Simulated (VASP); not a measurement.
Be4TeSe3, 8 atoms in the cell. The structure is cubic, space group I-43m (No. 217). The conventional cell has a = 6.363 Å, b = 6.363 Å, c = 6.363 Å, α = 90.00°, β = 90.00°, γ = 90.00°. Within 3.3 Å of Be (site symmetry 3m) lie 2 Te at 2.53 to 2.98 Å and 6 Se at 2.69 to 2.84 Å and 6 Be at 3.20 Å. Within 3.3 Å of Te (site symmetry -43m) lie 8 Be at 2.53 to 2.98 Å and 6 Se at 3.18 Å. Within 3.5 Å of Se (site symmetry -42m) lie 8 Be at 2.69 to 2.84 Å and 2 Te at 3.18 Å and 4 Se at 3.18 Å. 

```yaml
Program: VASP 6.6.1
Task: single point
Functional: PBE
Potentials_or_basis: VASP PAW PBE potentials, release 64 (Be, Te, Se)
Cutoff: 600 eV
k_mesh: 3 × 3 × 3
Occupations: gaussian, width 0.15 eV
Spin: no spin polarisation
Dipole_correction: no
Further_INCAR_settings: ALGO = Normal; EDIFF = 1e-06; NBANDS = 26
```

Potentials or basis: VASP PAW PBE potentials, release 64 (Be, Te, Se).

Command:

```bash
$ cat potpaw_PBE.64/Be/POTCAR potpaw_PBE.64/Te/POTCAR potpaw_PBE.64/Se/POTCAR > POTCAR
$ mpirun -np 1 vasp_std > vasp.out
```

Hardware: 1 thread of AMD EPYC 7R43 64-Core Processor (Zen 3) (shared host).

**Question.** How long does it take, and how much memory?

**Answer.** Run time: 42 s on 1 thread of AMD EPYC 7R43 64-Core Processor (Zen 3), with other jobs on the host, peak memory 0.28 GiB. Counts: scf iterations 12, k points 4.
